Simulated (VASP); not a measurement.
# Si (Cmce) in VASP: a series of runs

Si is run at these levels: r2SCAN; tasks: single point, relaxation of cell and atoms.

All numbers are computed with VASP 6.6.1; they aren't measurements. Logs are shortened: lines on timing, memory, paths and dates and some standing lists are left out, and cuts for length are marked.

### 1 The cell of the first run

The structure is orthorhombic, space group Cmce (No. 64). Conventional cell: a = 4.612 Å, b = 7.898 Å, c = 3.720 Å, α = 90.00°, β = 90.00°, γ = 90.00°. Within 3.2 Å of Si (site symmetry m) lie 7 Si at 2.43 to 2.96 Å.

### 2 Single point, r2SCAN

File POSCAR:

```
Si
1.0
    2.3059513772     -3.9491876709      0.0000000000
    2.3059513772      3.9491876709      0.0000000000
    0.0000000000      0.0000000000      3.7201312878
Si
4
Direct
    0.1511416932      0.8488583068      0.1364223725
    0.6511416932      0.3488583068      0.3635776275
    0.8488583068      0.1511416932      0.8635776275
    0.3488583068      0.6511416932      0.6364223725
```

File INCAR.step1:

```
ALGO = Normal
EDIFF = 1E-4
ENCUT = 520
GGA = PE
ISMEAR = 0
LASPH = True
LCHARG = False
LREAL = False
LWAVE = True
NBANDS = 16
NELM = 60
PREC = Accurate
SIGMA = 0.1
```

File INCAR.step2:

```
ALGO = Normal
EDIFF = 1E-6
ENCUT = 520
ISIF = 2
ISMEAR = 0
ISTART = 1
LASPH = True
LCHARG = False
LMIXTAU = True
LREAL = False
LWAVE = False
METAGGA = R2SCAN
NBANDS = 16
NELM = 60
PREC = Accurate
SIGMA = 0.1
```

File KPOINTS:

```
k-points
0
Gamma
  4 4 4
```

Potentials or basis: VASP PAW PBE potentials, release 64 (Si).

Run with:

```sh
> cat potpaw_PBE.64/Si/POTCAR > POTCAR
> cp INCAR.step1 INCAR
> mpirun -np 1 vasp_std > vasp.out
> cp INCAR.step2 INCAR
> mpirun -np 1 vasp_std > vasp.out
```

OUTCAR:

```text
EDIFF = 1E-6
   ENCUT = 520
   ISIF = 2
   ISMEAR = 0
   ISTART = 1
   LASPH = True
   LREAL = False
   METAGGA = R2SCAN
   NELM = 60
   PREC = Accurate

 ion  position               nearest neighbor table
   1  0.151  0.849  0.136-   4 2.43   4 2.43   2 2.46   2 2.46   3 2.59   3 2.96   3 2.96
   2  0.651  0.349  0.364-   3 2.43   3 2.43   1 2.46   1 2.46   4 2.59   4 2.96   4 2.96
   3  0.849  0.151  0.864-   2 2.43   2 2.43   4 2.46   4 2.46   1 2.59   1 2.96   1 2.96
   4  0.349  0.651  0.636-   1 2.43   1 2.43   3 2.46   3 2.46   2 2.59   2 2.96   2 2.96

  LATTYP: Found a base centered orthorhombic cell.
 ALAT       =     4.6119027544
 B/A-ratio  =     1.7126066534
 C/A-ratio  =     0.8066369752

  Lattice vectors:

 A1 = (   2.3059513772,  -3.9491876709,   0.0000000000)
 A2 = (   2.3059513772,   3.9491876709,   0.0000000000)
 A3 = (   0.0000000000,   0.0000000000,   3.7201312878)

Analysis of symmetry for initial positions (statically):
=====================================================================
 Subroutine PRICEL returns:
 Original cell was already a primitive cell.

 Routine SETGRP: Setting up the symmetry group for a
 base centered orthorhombic supercell.

 Subroutine GETGRP returns: Found  8 space group operations
 (whereof  4 operations were pure point group operations)
 out of a pool of  8 trial point group operations.

The static configuration has the point symmetry C_2h.
 The point group associated with its full space group is D_2h.

Analysis of symmetry for dynamics (positions and initial velocities):
=====================================================================
 Subroutine PRICEL returns:
 Original cell was already a primitive cell.

 Routine SETGRP: Setting up the symmetry group for a
 base centered orthorhombic supercell.

 Subroutine GETGRP returns: Found  8 space group operations
 (whereof  4 operations were pure point group operations)
 out of a pool of  8 trial point group operations.

The dynamic configuration has the point symmetry C_2h.
 The point group associated with its full space group is D_2h.

 Subroutine INISYM returns: Found  8 space group operations
 (whereof  4 operations are pure point group operations),
 and found     1 'primitive' translations

----------------------------------------------------------------------------------------

                                     Primitive cell

  volume of cell :      67.7558

  direct lattice vectors                    reciprocal lattice vectors
     2.305951377 -3.949187671  0.000000000     0.216830244 -0.126608316  0.000000000
     2.305951377  3.949187671  0.000000000     0.216830244  0.126608316  0.000000000
     0.000000000  0.000000000  3.720131288     0.000000000  0.000000000  0.268807717

  length of vectors
     4.573127487  4.573127487  3.720131288     0.251087675  0.251087675  0.268807717

  position of ions in fractional coordinates (direct lattice)
     0.151141693  0.848858307  0.136422373
     0.651141693  0.348858307  0.363577627
     0.848858307  0.151141693  0.863577627
     0.348858307  0.651141693  0.636422373

  ion indices of the primitive-cell ions
   primitive index   ion index
                 1           1
                 2           2
                 3           3
                 4           4

----------------------------------------------------------------------------------------

 KPOINTS: k-points

Automatic generation of k-mesh.
 Grid dimensions read from file:
 generate k-points for:    4    4    4

 Generating k-lattice:

  Cartesian coordinates                     Fractional coordinates (reciprocal lattice)
     0.054207561 -0.031652079  0.000000000     0.250000000  0.000000000  0.000000000
     0.054207561  0.031652079  0.000000000     0.000000000  0.250000000  0.000000000
     0.000000000  0.000000000  0.067201929     0.000000000  0.000000000  0.250000000

  Length of vectors
     0.062771919  0.062771919  0.067201929

  Shift w.r.t. Gamma in fractional coordinates (k-lattice)
     0.000000000  0.000000000  0.000000000

 Subroutine IBZKPT returns following result:
 ===========================================

 Found     21 irreducible k-points:

 Following reciprocal coordinates:
            Coordinates               Weight
  0.000000  0.000000  0.000000      1.000000
  0.250000  0.000000  0.000000      4.000000
  0.500000  0.000000  0.000000      2.000000
  0.250000  0.250000  0.000000      2.000000
  0.500000  0.250000  0.000000      4.000000
 -0.250000  0.250000  0.000000      2.000000
[... 13 lines left out ...]
 -0.250000  0.250000  0.500000      2.000000
  0.500000  0.500000  0.500000      1.000000
   k-points           NKPTS =     21   k-points in BZ     NKDIM =     21   number of bands    NBANDS=     16
   number of dos      NEDOS =    301   number of ions     NIONS =      4
   total plane-waves  NPLWV =  36288
   dimension x,y,z NGX =    36 NGY =   36 NGZ =   28
   dimension x,y,z NGXF=    72 NGYF=   72 NGZF=   56
   ions per type =               4
   NGX,Y,Z   is equivalent  to a cutoff of  13.09, 13.09, 12.51 a.u.
   NGXF,Y,Z  is equivalent  to a cutoff of  26.17, 26.17, 25.03 a.u.
 SYSTEM =  unknown system
   PREC   = accura    normal or accurate (medium, high low for compatibility)
   ISTART =      1    job   : 0-new  1-cont  2-samecut
   ICHARG =      0    charge: 1-file 2-atom 10-const
   ISPIN  =      1    spin polarized calculation?
   LNONCOLLINEAR =      F non collinear calculations
   LSORBIT =      F    spin-orbit coupling
   LASPH  =      T    aspherical Exc in radial PAW
   ENCUT  =  520.0 eV  38.22 Ry    6.18 a.u.   8.50  8.50  6.92*2*pi/ulx,y,z
   NELM   =     60;   NELMIN=  2; NELMDL=  0     # of ELM steps
   EDIFF  = 0.1E-05   stopping-criterion for ELM
   LREAL  =      F    real-space projection
   EDIFFG = 0.1E-04   stopping-criterion for IOM
   NSW    =      0    number of steps for IOM
   IBRION =     -1    ionic relax: 0-MD 1-quasi-New 2-CG
   NFREE  =      0    steps in history (QN), initial steepest desc. (CG)
   ISIF   =      2    stress and relaxation
   ISYM   =      2    0-nonsym 1-usesym 2-fastsym
   POTIM  = 0.5000    time-step for ionic-motion
   TEBEG  =    0.0;   TEEND  =   0.0 temperature during run
   PSTRESS=    0.0 pullay stress
   NELECT =      16.0000    total number of electrons
   NUPDOWN=      -1.0000    fix difference up-down
   EMIN   =  10.00;   EMAX   =-10.00  energy-range for DOS
   EFERMI =   0.00;   METHOD = LEGACY
   ISMEAR =     0;   SIGMA  =   0.10  broadening in eV -4-tet -1-fermi 0-gaus
   EFERMI_NEDOS =   21; number of points for ismear=-14 and -15
   IALGO  =     38    algorithm
   IMIX   =      4    mixing-type and parameters
     AMIX     =   0.40;   BMIX     =  1.00
     AMIX_MAG =   1.60;   BMIX_MAG =  1.00
  volume/ion in A,a.u.               =      16.94       114.31
  Fermi-wavevector in a.u.,A,eV,Ry     =   1.011889  1.912192 13.931261  1.023919
  Thomas-Fermi vector in A             =   2.144965
   LORBIT       =      0    0 simple, 1 ext, 2 COOP (PROOUT), +10 PAW based schemes
   METAGGA = R2SCAN    functional components
   LHFCALC =     F    Hartree Fock is set to
   AEXX    =    0.0000 exact exchange contribution
   IVDW    =     0    specifies the selected vdW correction
   LEPSILON=     F    determine dielectric tensor
   LRPA    =     F    only Hartree local field effects (RPA)
 non-spin polarized calculation
 Gauss-broadening in eV      SIGMA  =   0.10
  energy-cutoff  :      520.00
  volume of cell :       67.76
 maximum number of plane-waves:      1839
 NGX is ok and might be reduce to    36

 number of electron      16.0000000 magnetization

 Free energy of the ion-electron system (eV)
  ---------------------------------------------------
  ext. energy  EPLUGINS =         0.00000000
  ---------------------------------------------------
  free energy    TOTEN  =       -33.27482847 eV

  energy without entropy =      -33.27090243  energy(sigma->0) =      -33.27286545

 E-fermi :   7.8410     XC(G=0): -10.8650

 val. band max:        7.7980876247   @ k =   0.5000   0.5000   0.0000
 cond. band min:       7.8741913895   @ k =   0.5000   0.2500   0.0000
 fundamental gap:      0.0761037648
 Fermi energy:         7.8409554948

 k-point     1 :       0.0000    0.0000    0.0000
  band No.  band energies     occupation
      1      -6.1137      2.00000
      2       1.9421      2.00000
      3       2.3828      2.00000
      4       2.3951      2.00000
      5       3.0921      2.00000
      6       3.6652      2.00000
[... 8 lines left out ...]
     15      14.3206      0.00000
     16      14.6873      0.00000

 k-point     2 :       0.2500    0.0000    0.0000
  band No.  band energies     occupation
      1      -5.5412      2.00000
      2      -1.1632      2.00000
      3       1.6505      2.00000
      4       2.0354      2.00000
      5       4.6874      2.00000
      6       4.8407      2.00000
[... 8 lines left out ...]
     15      14.5973      0.00000
     16      15.4910      0.00000

 k-point     3 :       0.5000    0.0000    0.0000
  band No.  band energies     occupation
      1      -3.8519      2.00000
      2      -3.8519      2.00000
      3       1.3353      2.00000
      4       1.3353      2.00000
      5       5.5254      2.00000
      6       5.5254      2.00000
[... 8 lines left out ...]
     15      15.0769      0.00000
     16      15.0769      0.00000

 k-point     4 :       0.2500    0.2500    0.0000
  band No.  band energies     occupation
      1      -4.3411      2.00000
      2      -3.0253      2.00000
      3      -0.5196      2.00000
      4       4.0331      2.00000
      5       5.0769      2.00000
      6       5.5139      2.00000
[... 8 lines left out ...]
     15      15.2123      0.00000
     16      16.0361      0.00000
[... 267 lines left out ...]
 k-point    19 :       0.5000    0.2500    0.5000
  band No.  band energies     occupation
      1      -2.2070      2.00000
      2      -2.2070      2.00000
      3       0.3522      2.00000
      4       0.3522      2.00000
      5       2.2264      2.00000
      6       2.2264      2.00000
[... 8 lines left out ...]
     15      15.8222      0.00000
     16      15.8222      0.00000

 k-point    20 :      -0.2500    0.2500    0.5000
  band No.  band energies     occupation
      1      -3.0642      2.00000
      2      -3.0642      2.00000
      3       2.3755      2.00000
      4       2.3755      2.00000
      5       3.9810      2.00000
      6       3.9810      2.00000
[... 8 lines left out ...]
     15      17.3463      0.00000
     16      17.3463      0.00000

 k-point    21 :       0.5000    0.5000    0.5000
  band No.  band energies     occupation
      1      -2.3951      2.00000
      2      -2.3951      2.00000
      3       0.7562      2.00000
      4       0.7562      2.00000
      5       3.6316      2.00000
      6       3.6316      2.00000
[... 8 lines left out ...]
     15      15.7441      0.00000
     16      15.7441      0.00000

------------------------ aborting loop because EDIFF is reached ----------------------------------------

  FORCE on cell =-STRESS in cart. coord.  units (eV):
  Direction    XX          YY          ZZ          XY          YZ          ZX
  --------------------------------------------------------------------------------------
  -------------------------------------------------------------------------------------
  Total       -0.1412610     -0.0537526     -0.0367788      0.0000000     -0.0000000      0.0000000
  in kB       -3.3403084     -1.2710538     -0.8696838      0.0000000     -0.0000000      0.0000000
  external PRESSURE =      -1.8270153 kB  Pullay stress =       0.0000000 kB

 VOLUME and BASIS-vectors are now :
 -----------------------------------------------------------------------------
  energy-cutoff  :      520.00
  volume of cell :       67.76
      direct lattice vectors                 reciprocal lattice vectors
     2.305951377 -3.949187671  0.000000000     0.216830244 -0.126608316  0.000000000
     2.305951377  3.949187671  0.000000000     0.216830244  0.126608316  0.000000000
     0.000000000  0.000000000  3.720131288     0.000000000  0.000000000  0.268807717

 POSITION                                       TOTAL-FORCE (eV/Angst)
 -----------------------------------------------------------------------------------
      2.30595      2.75541      0.50751         0.000000     -0.017677      0.005565
      2.30595     -1.19377      1.35256         0.000000     -0.017677     -0.005565
      2.30595     -2.75541      3.21262         0.000000      0.017677     -0.005565
      2.30595      1.19377      2.36757         0.000000      0.017677      0.005565
 -----------------------------------------------------------------------------------
    total drift:                                0.000000     -0.000000     -0.000000

  FREE ENERGIE OF THE ION-ELECTRON SYSTEM (eV)
  ---------------------------------------------------
  free  energy   TOTEN  =       -33.2748284684 eV

  energy  without entropy=      -33.2709024340  energy(sigma->0) =      -33.27286545
```

It took 2.8 min on 1 thread of AMD EPYC 7R13, shared host; peak memory 0.15 GiB.

What came out:

* Free energy: -33.2748 eV
* Pressure: -0.2 GPa
* Largest force: 0.019 eV/Å
* Band gap on the k mesh: zero (bands 8 and 9 overlap by 2.08 eV)

Forces in eV/Å, atoms in the order of the input:
```
Si   0.000 -0.018  0.006
Si   0.000 -0.018 -0.006
Si   0.000  0.018 -0.006
Si   0.000  0.018  0.006
```

Caveat: the k points lie up to 0.42 Å⁻¹ apart, too coarse for converged energies and pressures of a metal; the PAW data sets were made with another functional, which shifts forces and pressure a little.

### 3 Single point, r2SCAN

This run uses another cell than the first one, of 21.25 Å³/atom.

File POSCAR:

```
Si
1.0
    2.3219529570     -3.9352796608      0.0000000000
    2.3219529570      3.9352796608      0.0000000000
    0.0000000000      0.0000000000      4.6500831006
Si
4
Direct
    0.1525000000      0.8475000000      0.0785000000
    0.6525000000      0.3475000000      0.4215000000
    0.8475000000      0.1525000000      0.9215000000
    0.3475000000      0.6525000000      0.5785000000
```

File INCAR.step1:

```
SYSTEM = Si
PREC = Accurate
ENCUT = 520
ISMEAR = 0
SIGMA = 0.1
LREAL = .False.
LASPH = .True.
NELM = 80
NBANDS = 16
GGA = PE
ALGO = Normal
EDIFF = 1E-4
LWAVE = .True.
LCHARG = .False.
```

File INCAR.step2:

```
SYSTEM = Si
PREC = Accurate
ENCUT = 520
EDIFF = 1E-7
ISMEAR = 0
SIGMA = 0.1
LREAL = .False.
LASPH = .True.
NELM = 80
ALGO = Normal
ISIF = 2
LWAVE = .False.
LCHARG = .False.
METAGGA = R2SCAN
LMIXTAU = .True.
NBANDS = 16
ISTART = 1
```

File KPOINTS:

```
Automatic mesh
0
Gamma
  4 4 4
  0 0 0
```

Potentials or basis: VASP PAW PBE potentials, release 64 (Si).

Run with:

```sh
> cat potpaw_PBE.64/Si/POTCAR > POTCAR
> cp INCAR.step1 INCAR
> mpirun -np 1 vasp_std > vasp.out
> cp INCAR.step2 INCAR
> mpirun -np 1 vasp_std > vasp.out
```

OUTCAR:

```text
SYSTEM = Si
   PREC = Accurate
   ENCUT = 520
   EDIFF = 1E-7
   ISMEAR = 0
   LREAL = .False.
   LASPH = .True.
   NELM = 80
   ISIF = 2
   METAGGA = R2SCAN
   ISTART = 1

 ion  position               nearest neighbor table
   1  0.153  0.847  0.078-   3 2.51   4 2.79   4 2.79   2 2.82   2 2.82   3 2.88   3 2.88
   2  0.653  0.347  0.422-   4 2.51   3 2.79   3 2.79   1 2.82   1 2.82   4 2.88   4 2.88
   3  0.847  0.153  0.922-   1 2.51   2 2.79   2 2.79   4 2.82   4 2.82   1 2.88   1 2.88
   4  0.347  0.653  0.578-   2 2.51   1 2.79   1 2.79   3 2.82   3 2.82   2 2.88   2 2.88

  LATTYP: Found a base centered orthorhombic cell.
[... 598 lines left out ...]
  -------------------------------------------------------------------------------------
  Total       -5.2695406     -5.2638207     -6.2068166      0.0000000      0.0000000      0.0000000
  in kB      -99.3490242    -99.2411856   -117.0199114      0.0000000      0.0000000      0.0000000
  external PRESSURE =    -105.2033737 kB  Pullay stress =       0.0000000 kB

 VOLUME and BASIS-vectors are now :
 -----------------------------------------------------------------------------
  energy-cutoff  :      520.00
  volume of cell :       84.98
      direct lattice vectors                 reciprocal lattice vectors
     2.321952957 -3.935279661  0.000000000     0.215335973 -0.127055773  0.000000000
     2.321952957  3.935279661  0.000000000     0.215335973  0.127055773  0.000000000
     0.000000000  0.000000000  4.650083101     0.000000000  0.000000000  0.215049920

 POSITION                                       TOTAL-FORCE (eV/Angst)
 -----------------------------------------------------------------------------------
      2.32195      2.73502      0.36503         0.000000     -0.626141      0.507806
      2.32195     -1.20026      1.96001         0.000000     -0.626141     -0.507806
      2.32195     -2.73502      4.28505         0.000000      0.626141     -0.507806
      2.32195      1.20026      2.69007         0.000000      0.626141      0.507806
 -----------------------------------------------------------------------------------
    total drift:                                0.000000     -0.000000     -0.000000

  FREE ENERGIE OF THE ION-ELECTRON SYSTEM (eV)
  ---------------------------------------------------
  free  energy   TOTEN  =       -31.6742397879 eV

  energy  without entropy=      -31.6609532894  energy(sigma->0) =      -31.66759654
```

OUTCAR.step1:

```text
SYSTEM = Si
   PREC = Accurate
   ENCUT = 520
   ISMEAR = 0
   LREAL = .False.
   LASPH = .True.
   NELM = 80
[... 625 lines left out ...]
      2.32195     -1.20026      1.96001         0.000000     -0.649610     -0.410840
      2.32195     -2.73502      4.28505         0.000000      0.649610     -0.410840
      2.32195      1.20026      2.69007         0.000000      0.649610      0.410840
 -----------------------------------------------------------------------------------
    total drift:                               -0.000000     -0.000000     -0.000000

  FREE ENERGIE OF THE ION-ELECTRON SYSTEM (eV)
  ---------------------------------------------------
  free  energy   TOTEN  =       -18.9784650794 eV

  energy  without entropy=      -18.9672757002  energy(sigma->0) =      -18.97287039
```

It took 3.7 min on 1 thread of AMD EPYC 7R13, shared host; peak memory 0.17 GiB.

What came out:

```
Free energy            : -31.6742 eV
Pressure               : -10.5 GPa
Largest force          : 0.806 eV/Å
Band gap on the k mesh : zero (bands 8 and 9 overlap by 2.00 eV)
```

Forces on the atoms (eV/Å):
```
Si   0.000 -0.626  0.508
Si   0.000 -0.626 -0.508
Si   0.000  0.626 -0.508
Si   0.000  0.626  0.508
```

Caveat: the k points lie up to 0.39 Å⁻¹ apart, too coarse for converged energies and pressures of a metal; the PAW data sets were made with another functional, which shifts forces and pressure a little.

(Part 1 of 2 ends here.)

The gap in the log of VASP goes by the Fermi energy; the results here count the filled bands.